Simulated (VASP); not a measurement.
Runs of VASP 6.6.1 on CdSe. The structure is that of space group P6_3mc (No. 186), or close to it. The cells are those of the table. 

```csv
cell,gap on the mesh (eV),pressure (GPa),largest force (eV/Å)
"a = 4.242, b = 4.242, c = 6.925 Å, angles 90.0, 90.0, 120.0°, 4 atoms",0.79,6.0,0.34
"a = 4.121, b = 4.121, c = 6.727 Å, angles 90.0, 90.0, 120.0°, 4 atoms",(a),13.4,0.45
"a = 4.466, b = 4.466, c = 7.290 Å, angles 90.0, 90.0, 120.0°, 4 atoms",0.44,-1.9,0.19
"a = 4.412, b = 4.412, c = 7.202 Å, angles 90.0, 90.0, 120.0°, 4 atoms",(b),-0.5,0.22
"a = 4.357, b = 4.357, c = 7.112 Å, angles 90.0, 90.0, 120.0°, 4 atoms",0.61,(c),0.26
```

Alike in all rows: task single point; level PBE; potentials or basis VASP PAW PBE potentials, release 64 (Cd, Se); no spin polarisation; k mesh 5 × 5 × 3; cutoff (eV) 500; smearing gaussian 0.01 eV.

**Question.** Fill in the values left out.

**Answer.** (a) 0.97; (b) 0.52; (c) 1.2.

Caveats: semilocal functionals underestimate gaps, and a narrow one can read as zero (at least some runs); the cell stands under pressure (at least some runs).

A k mesh can miss the band edges, and the runs leave out spin-orbit coupling on Cd, Se.

Timing: 5 timed runs behind this (PBE single point; inputs of 4 atoms) needed 34 to 59 s of wall time each (median 44 s), on one MPI rank of Intel Xeon 8481C. Launch command: `mpirun -np 1 vasp_std > vasp.out`. The hosts were shared, so the times are rough.
